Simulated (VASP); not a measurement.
# CoSi: relaxation of the atoms with PBE

Crystal: CoSi.

```xyz
8
Lattice="4.3709 0.0000 0.0000 0.0000 4.3709 0.0000 0.0000 0.0000 4.3709" Properties=species:S:1:pos:R:3 pbc="T T T"
Co    0.6372    0.6372    0.6372
Co    1.5483    3.7337    2.8226
Co    2.8226    1.5483    3.7337
Co    3.7337    2.8226    1.5483
Si    3.6865    3.6865    3.6865
Si    2.8698    0.6844    1.5011
Si    1.5011    2.8698    0.6844
Si    0.6844    1.5011    2.8698
```

| Item | Value |
| --- | --- |
| Program | VASP 6.6.1 |
| Task | relaxation of the atoms |
| Functional | PBE |
| Potentials or basis | VASP PAW PBE potentials, release 64 (Co, Si) |
| Cutoff | 520 eV |
| k mesh | 8 × 8 × 8 |
| Occupations | gaussian, width 0.05 eV |
| Spin | no spin polarisation |
| Dipole correction | no |
| Further INCAR settings | ALGO = Normal; EDIFF = 1e-07; IBRION = 2; EDIFFG = -0.01; NSW = 60 |

The energy gained by relaxing is 0.1 meV/atom. The ionic steps are 4, the pressure after relaxing is 9.7 GPa and the largest force after relaxing is 0.010 eV/Å. The band gap on the k mesh is zero (bands 26 and 27 overlap by 0.23 eV).

Forces in eV/Å, atoms in the order of the input:
```
Co   0.004  0.004  0.004
Co  -0.004 -0.004  0.004
Co   0.004 -0.004 -0.004
Co  -0.004  0.004 -0.004
Si  -0.006 -0.006 -0.006
Si   0.006  0.006 -0.006
Si  -0.006  0.006  0.006
Si   0.006 -0.006  0.006
```

Step by step:
```tsv
step	energy change (eV)	largest force (eV/Å)	pressure (GPa)
1	0.0000	0.0435	9.82
2	-0.0004	0.0243	9.76
3	-0.0005	0.0114	9.72
4	-0.0005	0.0097	9.75
```

Final structure:
```
Co Si
1.0
     4.37090    0.00000    0.00000
     0.00000    4.37090    0.00000
     0.00000    0.00000    4.37090
Co Si
4 4
Direct
  0.14630 0.14630 0.14630
  0.35370 0.85370 0.64630
  0.64630 0.35370 0.85370
  0.85370 0.64630 0.35370
  0.84380 0.84380 0.84380
  0.65620 0.15620 0.34380
  0.34380 0.65620 0.15620
  0.15620 0.34380 0.65620
```

Levels at points of the mesh, in eV from the Fermi level:
```
           k point  band 22  band 23  band 24  band 25  band 26  band 27  band 28  band 29  band 30  band 31
(0.00, 0.00, 0.00)    -0.96    -0.82    -0.82     0.00     0.00     0.00     2.69     2.69     2.69     3.03
(0.50, 0.00, 0.00)    -1.09    -0.67    -0.67    -0.51    -0.51     1.06     1.06     1.63     1.63     4.43
(0.50, 0.50, 0.00)    -1.56    -1.05    -1.05    -0.03    -0.03     0.64     0.64     2.17     2.17     2.66
(0.50, 0.50, 0.50)    -1.29    -1.29    -1.29    -0.23    -0.23    -0.23    -0.23     5.70     5.70     5.70
```

It took 11 min on 1 thread of AMD EPYC 7R13, on a shared host, peak memory 0.23 GiB.

Spin polarisation is off, so any magnetic state and its effect on volume and gap are missing.
